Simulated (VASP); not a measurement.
# CsBr (Pm-3m) in VASP: a series of runs, part 2 of 2

VASP 6.6.1.

**4. Single point, PBEsol**

This run uses another cell than the first one, of 37.18 Å³/atom, 1.052 times its volume.

The input, INCAR:

```
ALGO     = Normal         # electronic algorithm
EDIFF    = 1E-6           # SCF threshold, eV
ENCUT    = 500            # plane-wave cutoff, eV
GGA      = PS             # functional
GGA_COMPAT= False        
ISIF     = 2              # what is computed and relaxed
ISMEAR   = 0              # smearing method
LASPH    = True           # aspherical terms in the spheres
LCHARG   = True           # write CHGCAR
LELF     = True           # ELF
LREAL    = False          # projectors in reciprocal space
LVHAR    = True         
LWAVE    = False          # write WAVECAR
NBANDS   = 15             # bands
NELM     = 120            # most SCF steps
PREC     = Accurate       # precision mode
SIGMA    = 0.05           # smearing width, eV
```

The input, KPOINTS:

```
k-points
0
Gamma
  6 6 6
```

The input, POSCAR:

```
CsBr
1.0
    4.2050152382      0.0000000000      0.0000000000
    0.0000000000      4.2050152382      0.0000000000
    0.0000000000      0.0000000000      4.2050152382
Cs Br
1 1
Direct
    0.0000000000      0.0000000000      0.0000000000
    0.5000000000      0.5000000000      0.5000000000
```

Potentials or basis: VASP PAW PBE potentials, release 64 (Cs_sv, Br).

On the command line:

```bash
cat potpaw_PBE.64/Cs_sv/POTCAR potpaw_PBE.64/Br/POTCAR > POTCAR
mpirun -np 1 vasp_std > vasp.out
```

OUTCAR:

```text
EDIFF = 1E-6
   ENCUT = 500
   GGA = PS
   ISIF = 2
   ISMEAR = 0
   LASPH = True
   LREAL = False
   NELM = 120
   PREC = Accurate

 ion  position               nearest neighbor table
   1  0.000  0.000  0.000-
   2  0.500  0.500  0.500-

  LATTYP: Found a simple cubic cell.
 ALAT       =     4.2050152382

  Lattice vectors:

 A1 = (   4.2050152382,   0.0000000000,   0.0000000000)
 A2 = (   0.0000000000,   4.2050152382,   0.0000000000)
 A3 = (   0.0000000000,   0.0000000000,   4.2050152382)

Analysis of symmetry for initial positions (statically):
=====================================================================
 Subroutine PRICEL returns:
 Original cell was already a primitive cell.

 Routine SETGRP: Setting up the symmetry group for a
 simple cubic supercell.

 Subroutine GETGRP returns: Found 48 space group operations
 (whereof 48 operations were pure point group operations)
 out of a pool of 48 trial point group operations.

[... 167 lines left out ...]
      1     -19.7974      2.00000
      2     -12.5746      2.00000
      3      -6.3470      2.00000
      4      -6.3470      2.00000
      5      -6.3470      2.00000
      6      -0.0997      2.00000
      7      -0.0997      2.00000
      8      -0.0997      2.00000
      9       4.4367      0.00000
     10       4.6078      0.00000
     11       4.6078      0.00000
     12       9.1662      0.00000
     13       9.1662      0.00000
     14       9.1662      0.00000
[... 329 lines left out ...]
      2     -12.3652      2.00000
      3      -6.8223      2.00000
      4      -6.8223      2.00000
      5      -6.8223      2.00000
      6      -1.4769      2.00000
      7      -1.4769      2.00000
      8      -1.4769      2.00000
      9       8.4274      0.00000
     10       8.4274      0.00000
     11       8.4274      0.00000
     12       9.2137      0.00000
     13       9.2137      0.00000
     14       9.2137      0.00000
     15      11.6761      0.00000

------------------------ aborting loop because EDIFF is reached ----------------------------------------

  FORCE on cell =-STRESS in cart. coord.  units (eV):
  Direction    XX          YY          ZZ          XY          YZ          ZX
  --------------------------------------------------------------------------------------
  -------------------------------------------------------------------------------------
  Total        0.2394065      0.2394065      0.2394065      0.0000000     -0.0000000     -0.0000000
  in kB        5.1587420      5.1587420      5.1587420      0.0000000     -0.0000000     -0.0000000
  external PRESSURE =       5.1587420 kB  Pullay stress =       0.0000000 kB

 VOLUME and BASIS-vectors are now :
 -----------------------------------------------------------------------------
  energy-cutoff  :      500.00
  volume of cell :       74.35
      direct lattice vectors                 reciprocal lattice vectors
     4.205015238  0.000000000  0.000000000     0.237811267  0.000000000  0.000000000
     0.000000000  4.205015238  0.000000000     0.000000000  0.237811267  0.000000000
     0.000000000  0.000000000  4.205015238     0.000000000  0.000000000  0.237811267

 POSITION                                       TOTAL-FORCE (eV/Angst)
 -----------------------------------------------------------------------------------
      0.00000      0.00000      0.00000         0.000000      0.000000      0.000000
      2.10251      2.10251      2.10251         0.000000      0.000000      0.000000
 -----------------------------------------------------------------------------------
    total drift:                                0.000000      0.000000     -0.000000

  FREE ENERGIE OF THE ION-ELECTRON SYSTEM (eV)
  ---------------------------------------------------
  free  energy   TOTEN  =        -6.3434616044 eV

  energy  without entropy=       -6.3434616044  energy(sigma->0) =       -6.34346160
```

stdout:

```text
POSCAR found type information on POSCAR CsBr
 POSCAR found :  2 types and       2 ions
 scaLAPACK will be used
 -----------------------------------------------------------------------------
|                                                                             |
|                                                                             |
|     You enforced a specific xc type in the INCAR file but a different       |
|     I HOPE YOU KNOW WHAT YOU ARE DOING!                                     |
|                                                                             |
 -----------------------------------------------------------------------------

 LDA part: xc-table for (Slater+PW92), standard interpolation
 POSCAR, INCAR and KPOINTS ok, starting setup
 FFT: planning ... GRIDC
 FFT: planning ... GRID_SOFT
 FFT: planning ... GRID
 WAVECAR not read
 entering main loop
```

It took 22 s on 1 thread of Intel Xeon 8259CL, shared host; peak memory 0.18 GiB.

What came out:

| Quantity | Value |
| --- | --- |
| Free energy | -6.3435 eV |
| Pressure | 0.5 GPa |
| Band gap on the k mesh | 4.54 eV, direct |

Caveat: the PAW data sets were made with another functional, which shifts forces and pressure a little; spin-orbit coupling is left out, which moves the levels of the heavy elements. A k mesh can miss the band edges.

**5. Single point, PBEsol**

This run uses another cell than the first one, of 39.08 Å³/atom, 1.106 times its volume.

The input, INCAR:

```
SYSTEM = CsBr
PREC = Accurate ; ENCUT = 500
EDIFF = 1E-6 ; ISMEAR = 0
SIGMA = 0.05 ; LREAL = .False.
LASPH = .True. ; NELM = 120
ALGO = Normal ; ISIF = 2
LWAVE = .False. ; LCHARG = .False.
GGA = PS ; NBANDS = 15
GGA_COMPAT = .False.
```

The input, KPOINTS:

```
Automatic mesh
0
Gamma
  6 6 6
  0 0 0
```

The input, POSCAR:

```
CsBr
1.0
    4.2754027072      0.0000000000      0.0000000000
    0.0000000000      4.2754027072      0.0000000000
    0.0000000000      0.0000000000      4.2754027072
Cs Br
1 1
Direct
    0.0000000000      0.0000000000      0.0000000000
    0.5000000000      0.5000000000      0.5000000000
```

On the command line:

```bash
cat potpaw_PBE.64/Cs_sv/POTCAR potpaw_PBE.64/Br/POTCAR > POTCAR
mpirun -np 1 vasp_std > vasp.out
```

Run time: 23 s. Hardware: 1 thread of Intel Xeon 8259CL, shared host; peak memory 0.18 GiB.

The run converged. Its results:

```
Free energy            : -6.3460 eV
Pressure               : -0.3 GPa
Band gap on the k mesh : 4.35 eV, direct
```

Levels at points of the mesh, in eV from the valence-band top:
| k point | band 4 | band 5 | band 6 | band 7 | band 8 | band 9 | band 10 | band 11 | band 12 | band 13 |
| --- | --- | --- | --- | --- | --- | --- | --- | --- | --- | --- |
| (0.00, 0.00, 0.00) | -6.32 | -6.32 | 0.00 | 0.00 | 0.00 | 4.35 | 4.79 | 4.79 | 9.13 | 9.13 |
| (0.50, 0.00, 0.00) | -6.20 | -6.20 | -1.39 | -0.23 | -0.23 | 5.84 | 7.24 | 7.64 | 8.18 | 8.88 |
| (0.50, 0.50, 0.00) | -6.94 | -6.13 | -0.59 | -0.59 | 0.00 | 5.14 | 5.38 | 7.17 | 7.17 | 11.04 |
| (0.50, 0.50, 0.50) | -6.74 | -6.74 | -1.23 | -1.23 | -1.23 | 8.30 | 8.30 | 8.30 | 9.07 | 9.07 |

Caveat: the PAW data sets were made with another functional, which shifts forces and pressure a little; spin-orbit coupling is left out, which moves the levels of the heavy elements.

**6. Summary**

| cell | gap on the mesh (eV) | pressure (GPa) |
| --- | --- | --- |
| a = 4.134 Å, 2 atoms | 4.61 | 1.6 |
| a = 4.169 Å, 2 atoms | 4.64 | 1.0 |
| a = 4.205 Å, 2 atoms | 4.54 | 0.5 |
| a = 4.275 Å, 2 atoms | 4.35 | -0.3 |

Alike in all rows: task single point; level PBEsol; potentials or basis VASP PAW PBE potentials, release 64 (Cs_sv, Br); no spin polarisation; k mesh 6 × 6 × 6; cutoff (eV) 500; smearing gaussian 0.05 eV.

Caveats: the PAW data sets were made with another functional, which shifts forces and pressure a little; spin-orbit coupling is left out, which moves the levels of the heavy elements.

Absolute energies hang on the potentials; compare differences alone.
